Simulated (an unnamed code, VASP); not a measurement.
TiPt3 in VASP and in the unnamed code

```
Ti Pt
1.0
     3.89935    0.00000    0.00000
     0.00000    3.89935    0.00000
     0.17547    0.00000    3.89935
Ti Pt
1 3
Direct
  0.00000 0.00000 0.00000
  0.00000 0.50000 0.50000
  0.50000 0.00000 0.50000
  0.50000 0.50000 0.00000
```

Change from the starting cell: shear of c along a, cell held, atoms relaxed: +4.5 %.

Alike in both runs: task single point; functional PBEsol; k mesh 14 × 14 × 14; occupations gaussian, width 0.1 eV; no spin polarisation.

|  | VASP | unnamed code |
| --- | --- | --- |
| version | VASP 6.6.1 | unnamed code |
| potentials or method | VASP PAW PBE potentials, release 64 (Ti_sv, Pt) | scalar-relativistic, plane waves, PAW |
| plane-wave cutoff (eV) | 520 | 420 |
| valence electrons in the cell | 42 | 66 |

```csv
,VASP,unnamed code,unnamed code less VASP
gap on the k mesh at the Fermi level (eV),none,none,-
pressure (GPa),0.3,0.6,+0.28
"traceless stress, the component that is largest in VASP (GPa)",-7.02,-7.04,-0.023
```

VASP's potentials were made for PBE, not for PBEsol. A gap of «none» marks a metal or a gap that the smearing closes. With one functional, cell and mesh, what is left measures potentials, basis and numerics. VASP's potentials hold 42 valence electrons a cell and the unnamed code's 66, so a difference there can come from the potentials and not from the codes.

Spin-orbit coupling is off throughout.

Run times:

- unnamed code: 99 s of wall time on 1 thread of an Arm Neoverse V2, started by `dft run input.yaml --threads 1 --pin off --max-ram 2560MiB --backend cpu --events-out ev --progress --plain --runs-dir out`.

Each time is that of a single run on a host shared with other jobs, which can slow it. A time includes anything else that the run computed. The unnamed code was a development build. These times show the scale of the cost.
